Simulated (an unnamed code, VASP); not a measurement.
**Two plane-wave programs on KTe2C4**

Contents of INCAR:

```
SYSTEM = KTe2C4
PREC     = Accurate       ! precision mode
ENCUT    = 600            ! plane-wave cutoff, eV
EDIFF    = 1E-7           ! SCF threshold, eV
ISMEAR   = 0              ! smearing method
SIGMA    = 0.1            ! smearing width, eV
LREAL    = .False.        ! projectors in reciprocal space
LASPH    = .True.         ! aspherical terms in the spheres
NELM     = 100            ! most SCF steps
ALGO     = Normal         ! electronic algorithm
ISIF     = 3              ! what is computed and relaxed
LWAVE    = .False.        ! write WAVECAR
LCHARG   = .False.        ! write CHGCAR
GGA      = PE             ! functional
IBRION   = 2              ! ionic algorithm
NSW      = 90             ! ionic steps
EDIFFG   = -0.04          ! ionic threshold
```

KPOINTS

```
regular mesh
0
Gamma
  6 6 2
  0 0 0
```

POSCAR

```
KTe2C4
1.0
    4.8087627100      0.0000000000      0.0000000000
   -2.4043813600      4.1645106700      0.0000000000
    0.0000000000      0.0000000000      9.0484179300
K Te C
1 2 4
Direct
    0.0000000000      0.0000000000      0.0000000000
    0.0000000000      0.0000000000      0.6613137600
    0.0000000000      0.0000000000      0.3386862400
    0.3333333300      0.6666666700      0.0000000000
    0.6666666700      0.3333333300      0.0000000000
    0.3333333300      0.6666666700      0.5000000000
    0.6666666700      0.3333333300      0.5000000000
```

Input for the unnamed code:

```yaml
crystal:
  lattice:
    - [4.80876271, 0.0, 0.0]
    - [-2.40438136, 4.16451067, 0.0]
    - [0.0, 0.0, 9.04841793]
  atoms:
    - { symbol: K, position: [0.0, 0.0, 0.0] }
    - { symbol: Te, position: [0.0, 0.0, 0.66131376] }
    - { symbol: Te, position: [0.0, 0.0, 0.33868624] }
    - { symbol: C, position: [0.33333333, 0.66666667, 0.0] }
    - { symbol: C, position: [0.66666667, 0.33333333, 0.0] }
    - { symbol: C, position: [0.33333333, 0.66666667, 0.5] }
    - { symbol: C, position: [0.66666667, 0.33333333, 0.5] }
basis:
  ecutwfc: 420
kpoints:
  mp_grid: { grid: [6, 6, 2] }
hamiltonian:
  xc: pbe
scf:
  occupations: { method: gaussian, width: 0.1 }
  lower_state_search: "off"
output:
  forces: true
  stress: true
  eigenvalues: true
relax:
  adjacent_minimum: "off"
  f_tol: 0.04
  max_steps: 70
  cell: { stress_tol: 0.4 }
```

Alike in both runs: task relaxation of cell and atoms; functional PBE; k mesh 6 × 6 × 2; occupations gaussian, width 0.1 eV; no spin polarisation.

|  | VASP | unnamed code |
| --- | --- | --- |
| version | VASP 6.6.1 | unnamed code |
| potentials or method | VASP PAW PBE potentials, release 64 (K_sv, Te, C), cutoff 600 eV | scalar-relativistic, plane waves, PAW |
| valence electrons in the cell | 37 | 57 |

```tsv
	VASP	unnamed code	unnamed code less VASP
gap on the k mesh at the Fermi level, each at its own relaxed structure (eV)	none	none	-
relaxed volume (Å³/atom)	21.00	21.07	+0.073
relaxed length of the cell vector where the two differ most in proportion (Å)	9.760	9.792	+0.0318
```

A gap of «none» marks a metal or a gap that the smearing closes. VASP's potentials hold 37 valence electrons a cell and the unnamed code's 57, so a difference there can come from the potentials and not from the codes.

Neither program's run includes spin-orbit coupling. Noted on VASP's run: the volume moved by over 15 %.

Time and hardware:

- unnamed code: 56 s of wall time on 1 thread of an Intel Xeon Platinum 8259CL (Skylake/Cascade Lake), started by `dft run input.yaml --threads 1 --pin off --max-ram 2048MiB --backend cpu --events-out ev --progress --plain --runs-dir out`.

Each time is that of a single run on a host shared with other jobs, which can slow it. The unnamed code's time covers its whole relaxation, of 8 steps. The unnamed code was a development build.
